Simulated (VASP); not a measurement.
# OsI3 (P1) in VASP: density of states with RPBE

Aim: the density of states of OsI3 with RPBE.

Program: VASP 6.6.1. These are calculated values, not measurements. Logs are shortened: lines on timing, memory, paths and dates and some standing lists are left out, and cuts for length are marked.

**1. The cell of the first run**

The typed cell holds 8 atoms: a = 7.023 Å, b = 6.966 Å, c = 6.363 Å, α = 92.23°, β = 89.44°, γ = 120.52°.

**2. Density of states, RPBE**

The input, POSCAR:

```
OsI3
1.0
    7.0228510000     -0.0147160000      0.0338070000
   -3.5241690000      6.0074860000     -0.1357730000
    0.0308180000     -0.1251230000      6.3613620000
I Os
6 2
Direct
    0.3043340000      0.9974950000      0.2507550000
    0.3205380000      0.3191250000      0.7444680000
    0.9981090000      0.3249490000      0.2506030000
    0.6973810000      0.0080350000      0.7583210000
    0.6867970000      0.6745530000      0.2519000000
    0.0070060000      0.6799050000      0.7549890000
    0.0160420000      0.0078310000      0.0002390000
    0.0023970000      0.9958390000      0.4873730000
```

The input, INCAR.step1:

```
SYSTEM = OsI3
ALGO = Normal ; EDIFF = 1E-6
ENCUT = 520 ; GGA = RP
ISIF = 2 ; ISMEAR = -1
LASPH = .True. ; LCHARG = .True.
LMAXMIX = 4 ; LREAL = .False.
LWAVE = .False. ; NBANDS = 39
NELM = 100 ; PREC = Accurate
SIGMA = 0.1
```

The input, KPOINTS.step1:

```
Automatic mesh
0
Gamma
  3 3 3
  0.5 0.5 0.5
```

The input, INCAR.step2:

```
SYSTEM = OsI3
ALGO = Normal ; EDIFF = 1E-6
ENCUT = 520 ; GGA = RP
ICHARG = 11 ; ISIF = 2
ISMEAR = -5 ; LASPH = .True.
LCHARG = .False. ; LMAXMIX = 4
LORBIT = 10 ; LREAL = .False.
LWAVE = .False. ; NBANDS = 39
NEDOS = 2001 ; NELM = 100
PREC = Accurate ; SIGMA = 0.1
```

The input, KPOINTS.step2:

```
k-points
0
Gamma
  5 5 5
  0 0 0
```

Potentials or basis: VASP PAW PBE potentials, release 64 (I, Os).

Launch:

```sh
cat potpaw_PBE.64/I/POTCAR potpaw_PBE.64/Os/POTCAR > POTCAR
cp INCAR.step1 INCAR
cp KPOINTS.step1 KPOINTS
mpirun -np 1 vasp_std > vasp.out
cp INCAR.step2 INCAR
cp KPOINTS.step2 KPOINTS
mpirun -np 1 vasp_std > vasp.out
```

OUTCAR:

```text
SYSTEM = OsI3
   EDIFF = 1E-6
   ENCUT = 520
   GGA = RP
   ICHARG = 11
   ISIF = 2
   ISMEAR = -5
   LASPH = .True.
   LORBIT = 10
   LREAL = .False.
   NELM = 100
   PREC = Accurate

 ion  position               nearest neighbor table
   1  0.304  0.997  0.251-   8 2.58   7 2.62
   2  0.321  0.319  0.744-   8 2.72   7 2.72
   3  0.998  0.325  0.251-   7 2.73   8 2.80
   4  0.697  0.008  0.758-   7 2.73   8 2.77
   5  0.687  0.675  0.252-   8 2.63   7 2.84
   6  0.007  0.680  0.755-   7 2.69   8 2.85
   7  0.016  0.008  0.000-   1 2.62   6 2.69   2 2.72   3 2.73   4 2.73   5 2.84   8 3.10   8 3.26

   8  0.002  0.996  0.487-   1 2.58   5 2.63   2 2.72   4 2.77   3 2.80   6 2.85   7 3.10   7 3.26

  LATTYP: Found a triclinic cell.
 ALAT       =     6.9400623250
 B/A-ratio  =     1.9252055883
 C/A-ratio  =     1.0119430431
 COS(alpha) =     0.0007428622
 COS(beta)  =     0.5022412519
 COS(gamma) =     0.7609388142

  Lattice vectors:

 A1 = (   3.4986820000,   5.9927700000,  -0.1019660000)
 A2 = (   0.0053310000,  11.8751330000,   6.1236230000)
 A3 = (   7.0228510000,  -0.0147160000,   0.0338070000)

Analysis of symmetry for initial positions (statically):
=====================================================================
 Subroutine PRICEL returns:
 Original cell was already a primitive cell.

 Routine SETGRP: Setting up the symmetry group for a
 triclinic supercell.

 Subroutine GETGRP returns: Found  1 space group operations
 (whereof  1 operations were pure point group operations)
 out of a pool of  2 trial point group operations.

The static configuration has the point symmetry C_1 .

Analysis of symmetry for dynamics (positions and initial velocities):
=====================================================================
 Subroutine PRICEL returns:
 Original cell was already a primitive cell.

 Routine SETGRP: Setting up the symmetry group for a
 triclinic supercell.

 Subroutine GETGRP returns: Found  1 space group operations
 (whereof  1 operations were pure point group operations)
 out of a pool of  2 trial point group operations.

The dynamic configuration has the point symmetry C_1 .

 Subroutine INISYM returns: Found  1 space group operations
 (whereof  1 operations are pure point group operations),
 and found     1 'primitive' translations

----------------------------------------------------------------------------------------

                                     Primitive cell

  volume of cell :     267.9433

  direct lattice vectors                    reciprocal lattice vectors
     7.022851000 -0.014716000  0.033807000     0.142563008  0.083653256  0.000954739
    -3.524169000  6.007486000 -0.135773000     0.000333592  0.166728757  0.003277808
     0.030818000 -0.125123000  6.361362000    -0.000750521  0.003113987  0.157263926

  length of vectors
     7.022947789  6.966210554  6.362667052     0.165296673  0.166761307  0.157296543

  position of ions in fractional coordinates (direct lattice)
     0.304334000  0.997495000  0.250755000
     0.320538000  0.319125000  0.744468000
     0.998109000  0.324949000  0.250603000
     0.697381000  0.008035000  0.758321000
     0.686797000  0.674553000  0.251900000
     0.007006000  0.679905000  0.754989000
     0.016042000  0.007831000  0.000239000
     0.002397000  0.995839000  0.487373000

  ion indices of the primitive-cell ions
   primitive index   ion index
                 1           1
                 2           2
                 3           3
                 4           4
                 5           5
                 6           6
                 7           7
                 8           8

----------------------------------------------------------------------------------------

 KPOINTS: k-points

Automatic generation of k-mesh.
 Grid dimensions read from file:
 generate k-points for:    5    5    5

 Generating k-lattice:

  Cartesian coordinates                     Fractional coordinates (reciprocal lattice)
     0.028512602  0.016730651  0.000190948     0.200000000 -0.000000000  0.000000000
     0.000066718  0.033345751  0.000655562    -0.000000000  0.200000000  0.000000000
    -0.000150104  0.000622797  0.031452785     0.000000000 -0.000000000  0.200000000

  Length of vectors
     0.033059335  0.033352261  0.031459309

  Shift w.r.t. Gamma in fractional coordinates (k-lattice)
     0.000000000  0.000000000  0.000000000

 TETIRR: Found    372 inequivalent tetrahedra from      750

 Subroutine IBZKPT returns following result:
 ===========================================

 Found     63 irreducible k-points:

 Following reciprocal coordinates:
            Coordinates               Weight
  0.000000  0.000000  0.000000      1.000000
  0.200000  0.000000  0.000000      2.000000
  0.400000  0.000000  0.000000      2.000000
 -0.000000  0.200000  0.000000      2.000000
  0.200000  0.200000  0.000000      2.000000
  0.400000  0.200000  0.000000      2.000000
[... 16 lines left out ...]
 -0.200000  0.200000  0.200000      2.000000
 -0.000000  0.400000  0.200000      2.000000
 [... further k-points ...]
   k-points           NKPTS =     63   k-points in BZ     NKDIM =     63   number of bands    NBANDS=     39
   number of dos      NEDOS =   2001   number of ions     NIONS =      8
   total plane-waves  NPLWV = 139968
   dimension x,y,z NGX =    54 NGY =   54 NGZ =   48
   dimension x,y,z NGXF=   108 NGYF=  108 NGZF=   96
   ions per type =               6   2
   NGX,Y,Z   is equivalent  to a cutoff of  12.78, 12.89, 12.54 a.u.
   NGXF,Y,Z  is equivalent  to a cutoff of  25.57, 25.77, 25.08 a.u.
 SYSTEM =  OsI3
   PREC   = accura    normal or accurate (medium, high low for compatibility)
   ISTART =      0    job   : 0-new  1-cont  2-samecut
   ICHARG =     11    charge: 1-file 2-atom 10-const
   ISPIN  =      1    spin polarized calculation?
   LNONCOLLINEAR =      F non collinear calculations
   LSORBIT =      F    spin-orbit coupling
   LASPH  =      T    aspherical Exc in radial PAW
   ENCUT  =  520.0 eV  38.22 Ry    6.18 a.u.  13.06 12.95 11.83*2*pi/ulx,y,z
   NELM   =    100;   NELMIN=  2; NELMDL=  0     # of ELM steps
   EDIFF  = 0.1E-05   stopping-criterion for ELM
   LREAL  =      F    real-space projection
   EDIFFG = 0.1E-04   stopping-criterion for IOM
   NSW    =      0    number of steps for IOM
   IBRION =     -1    ionic relax: 0-MD 1-quasi-New 2-CG
   NFREE  =      0    steps in history (QN), initial steepest desc. (CG)
   ISIF   =      2    stress and relaxation
   ISYM   =      2    0-nonsym 1-usesym 2-fastsym
   POTIM  = 0.5000    time-step for ionic-motion
   TEBEG  =    0.0;   TEEND  =   0.0 temperature during run
   PSTRESS=    0.0 pullay stress
   NELECT =      58.0000    total number of electrons
   NUPDOWN=      -1.0000    fix difference up-down
   EMIN   =  10.00;   EMAX   =-10.00  energy-range for DOS
   EFERMI =   0.00;   METHOD = LEGACY
   ISMEAR =    -5;   SIGMA  =   0.10  broadening in eV -4-tet -1-fermi 0-gaus
   EFERMI_NEDOS =   21; number of points for ismear=-14 and -15
   IALGO  =     38    algorithm
   IMIX   =      4    mixing-type and parameters
     AMIX     =   0.40;   BMIX     =  1.00
     AMIX_MAG =   1.60;   BMIX_MAG =  1.00
  volume/ion in A,a.u.               =      33.49       226.02
  Fermi-wavevector in a.u.,A,eV,Ry     =   0.982962  1.857528 13.146131  0.966213
  Thomas-Fermi vector in A             =   2.114084
   LORBIT       =     10    0 simple, 1 ext, 2 COOP (PROOUT), +10 PAW based schemes
   GGA     = RP    functional components
   LHFCALC =     F    Hartree Fock is set to
   AEXX    =    0.0000 exact exchange contribution
   IVDW    =     0    specifies the selected vdW correction
   LEPSILON=     F    determine dielectric tensor
   LRPA    =     F    only Hartree local field effects (RPA)
 non-spin polarized calculation
 Fermi weights with tetrahedron method with Bloechl corrections
  energy-cutoff  :      520.00
  volume of cell :      267.94
 maximum number of plane-waves:      7235
 NGX is ok and might be reduce to    54

 number of electron      58.0000000 magnetization

 Free energy of the ion-electron system (eV)
  ---------------------------------------------------
  ext. energy  EPLUGINS =         0.00000000
  ---------------------------------------------------
  free energy    TOTEN  =       -26.97613257 eV

  energy without entropy =      -26.97613257  energy(sigma->0) =      -26.97613257

 E-fermi :   4.5076     XC(G=0):  -8.7231

 val. band max:        4.5325769694   @ k =   0.0000   0.0000   0.0000
 cond. band min:       4.5037971816   @ k =  -0.2000   0.4000   0.4000
 fundamental gap:     -0.0287797879
 Fermi energy:         4.5075534239

 k-point     1 :       0.0000    0.0000    0.0000
  band No.  band energies     occupation
      1      -9.4869      2.00000
      2      -8.4472      2.00000
      3      -8.2293      2.00000
      4      -8.1931      2.00000
      5      -8.1214      2.00000
      6      -8.0737      2.00000
[... 31 lines left out ...]
     38       9.8143      0.00000
     39      11.8378      0.00000

 k-point     2 :       0.2000    0.0000    0.0000
  band No.  band energies     occupation
      1      -9.4243      2.00000
      2      -8.4706      2.00000
      3      -8.2822      2.00000
      4      -8.2025      2.00000
      5      -8.1411      2.00000
      6      -8.0725      2.00000
[... 31 lines left out ...]
     38      10.0902      0.00000
     39      10.9652      0.00000

 k-point     3 :       0.4000    0.0000    0.0000
  band No.  band energies     occupation
      1      -9.2952      2.00000
      2      -8.5594      2.00000
      3      -8.3653      2.00000
      4      -8.2072      2.00000
      5      -8.1755      2.00000
      6      -8.0565      2.00000
[... 31 lines left out ...]
     38      10.5746      0.00000
     39      10.6415      0.00000

 k-point     4 :      -0.0000    0.2000    0.0000
  band No.  band energies     occupation
      1      -9.4207      2.00000
      2      -8.4664      2.00000
      3      -8.2563      2.00000
      4      -8.2288      2.00000
      5      -8.1659      2.00000
      6      -8.0585      2.00000
[... 31 lines left out ...]
     38      10.1103      0.00000
     39      10.9355      0.00000
[... 754 lines left out ...]
     38      10.3588      0.00000
     39      10.8063      0.00000

 k-point    23 :      -0.2000    0.2000    0.2000
  band No.  band energies     occupation
      1      -9.3286      2.00000
      2      -8.5170      2.00000
      3      -8.2778      2.00000
      4      -8.2617      2.00000
      5      -8.1654      2.00000
      6      -8.0845      2.00000
[... 31 lines left out ...]
     38      10.2788      0.00000
     39      10.8224      0.00000

 k-point    24 :      -0.0000    0.4000    0.2000
  band No.  band energies     occupation
      1      -9.1933      2.00000
      2      -8.5157      2.00000
      3      -8.4089      2.00000
      4      -8.2827      2.00000
      5      -8.2158      2.00000
      6      -8.0835      2.00000
[... 31 lines left out ...]
     38      10.7159      0.00000
     39      10.9394      0.00000

 [... further k-points ...]

------------------------ aborting loop because EDIFF is reached ----------------------------------------

  FORCE on cell =-STRESS in cart. coord.  units (eV):
  Direction    XX          YY          ZZ          XY          YZ          ZX
  --------------------------------------------------------------------------------------
  -------------------------------------------------------------------------------------
  Total        4.4701390      1.5153093      1.2305638      1.0141246      3.5060509     -0.1155626
  in kB       26.7293675      9.0608501      7.3582037      6.0639969     20.9645662     -0.6910110
  external PRESSURE =      14.3828071 kB  Pullay stress =       0.0000000 kB

 VOLUME and BASIS-vectors are now :
 -----------------------------------------------------------------------------
  energy-cutoff  :      520.00
  volume of cell :      267.94
      direct lattice vectors                 reciprocal lattice vectors
     7.022851000 -0.014716000  0.033807000     0.142563008  0.083653256  0.000954739
    -3.524169000  6.007486000 -0.135773000     0.000333592  0.166728757  0.003277808
     0.030818000 -0.125123000  6.361362000    -0.000750521  0.003113987  0.157263926

 POSITION                                       TOTAL-FORCE (eV/Angst)
 -----------------------------------------------------------------------------------
     -1.37032      5.95658      1.47000         1.049581      0.073180     -0.202689
      1.14938      1.81927      4.70334        -0.119859     -0.276827      0.265411
      5.87212      1.90608      1.58380         0.435320     -0.546314      0.321545
      4.89266     -0.05688      4.84644         0.259416     -0.144401     -0.210137
      2.45380      4.01074      1.53406        -0.051199      0.184007     -0.579719
     -2.32363      3.98995      4.71068        -0.299357      0.527684     -0.587666
      0.08507      0.04678      0.00100        -0.785075     -0.271906      0.321982
     -3.47765      5.92147      2.96523        -0.488826      0.454577      0.671273
 -----------------------------------------------------------------------------------
    total drift:                                0.001731     -0.000356      0.000200

  FREE ENERGIE OF THE ION-ELECTRON SYSTEM (eV)
  ---------------------------------------------------
  free  energy   TOTEN  =       -26.9761325680 eV

  energy  without entropy=      -26.9761325680  energy(sigma->0) =      -26.97613257

 total charge

# of ion       s       p       d       tot
------------------------------------------
    1        1.516   2.745   0.063   4.325
    2        1.517   2.729   0.044   4.290
    3        1.519   2.718   0.039   4.276
    4        1.516   2.738   0.039   4.293
    5        1.517   2.733   0.043   4.293
    6        1.519   2.721   0.040   4.280
    7        0.474   0.474   6.036   6.984
    8        0.475   0.474   6.039   6.987
--------------------------------------------------
tot         10.053  17.332  12.343  39.728
```

Wall time 13 min (1 thread of AMD EPYC 7R13 (Zen 3), shared host); peak memory 0.67 GiB.

What came out:

```yaml
Valence_electrons_inside_the_program's_atomic_spheres: I 4.33, 4.29, 4.28; Os 6.98, 6.99
```

Caveat: the PAW data sets were made with another functional, which shifts forces and pressure a little; spin-orbit coupling is left out, which moves the levels of the heavy elements; tetrahedron occupations give inexact forces and stress in metals.
